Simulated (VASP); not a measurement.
Write the native input for VASP 6.6.1 that does the following.

| Quantity | Value |
| --- | --- |
| Task | single point |
| Functional | r2SCAN |
| Potentials or basis | VASP PAW PBE potentials, release 64 (Mn_pv, Sb) |
| Cutoff | 520 eV |
| k mesh | 8 × 8 × 8 |
| Occupations | gaussian, width 0.05 eV |
| Spin | collinear spin, ferromagnetic start |
| Starting moments | [4.0, 4.0, 4.0, 0.0] μB |
| Dipole correction | no |
| Further INCAR settings | ALGO = Normal; EDIFF = 1e-06; NBANDS = 34 |

Crystal: Mn3Sb.

```
CELL_PARAMETERS angstrom
4.00170 0.00000 0.00000
0.00000 4.00170 0.00000
0.00000 0.00000 4.00170
ATOMIC_POSITIONS crystal
Mn 0.00000 0.50000 0.50000
Mn 0.50000 0.00000 0.50000
Mn 0.50000 0.50000 0.00000
Sb 0.00000 0.00000 0.00000
```

These files were run (other wordings do the same):

POSCAR

```
Mn3Sb
1.0
    4.0017000000      0.0000000000      0.0000000000
    0.0000000000      4.0017000000      0.0000000000
    0.0000000000      0.0000000000      4.0017000000
Mn Sb
3 1
Direct
    0.0000000000      0.5000000000      0.5000000000
    0.5000000000      0.0000000000      0.5000000000
    0.5000000000      0.5000000000      0.0000000000
    0.0000000000      0.0000000000      0.0000000000
```

INCAR.step1

```
SYSTEM = Mn3Sb
PREC = Accurate ; ENCUT = 520
ISMEAR = 0 ; SIGMA = 0.05
LREAL = .FALSE. ; LASPH = .TRUE.
NELM = 150 ; ISPIN = 2
MAGMOM = 4 4 4 0 ; LMAXMIX = 4
NBANDS = 34 ; GGA = PE
ALGO = Normal ; EDIFF = 1E-4
LWAVE = .TRUE. ; LCHARG = .FALSE.
```

INCAR.step2

```
SYSTEM = Mn3Sb
PREC = Accurate ; ENCUT = 520
EDIFF = 1E-6 ; ISMEAR = 0
SIGMA = 0.05 ; LREAL = .FALSE.
LASPH = .TRUE. ; NELM = 150
ALGO = Normal ; ISIF = 2
LWAVE = .FALSE. ; LCHARG = .TRUE.
ISPIN = 2 ; MAGMOM = 4 4 4 0
LORBIT = 11 ; LMAXMIX = 4
METAGGA = R2SCAN ; LMIXTAU = .TRUE.
LELF = .TRUE. ; LVHAR = .TRUE.
NBANDS = 34 ; ISTART = 1
```

KPOINTS

```
Automatic mesh
0
G
  8 8 8
  0 0 0
```

Potentials or basis: VASP PAW PBE potentials, release 64 (Mn_pv, Sb).

The run is started by

```bash
$ cat potpaw_PBE.64/Mn_pv/POTCAR potpaw_PBE.64/Sb/POTCAR > POTCAR
$ cp INCAR.step1 INCAR
$ mpirun -np 1 vasp_std > vasp.out
$ cp INCAR.step2 INCAR
$ mpirun -np 1 vasp_std > vasp.out
```

It gave:

* Pressure: 1.7 GPa
* Net moment: 10.72 μB per cell
* Site moments: Mn +3.56; Sb -0.15 μB
* Valence electrons inside the program's atomic spheres: Mn 11.58; Sb 2.51

Caveat: the PAW data sets were made with another functional, which shifts forces and pressure a little; the run started ferromagnetic, and an antiferromagnetic order may lie lower in energy.

It took 14 min on 1 thread of Intel(R) Xeon(R) Processor (Emerald Rapids) (shared host), peak memory 0.27 GiB.
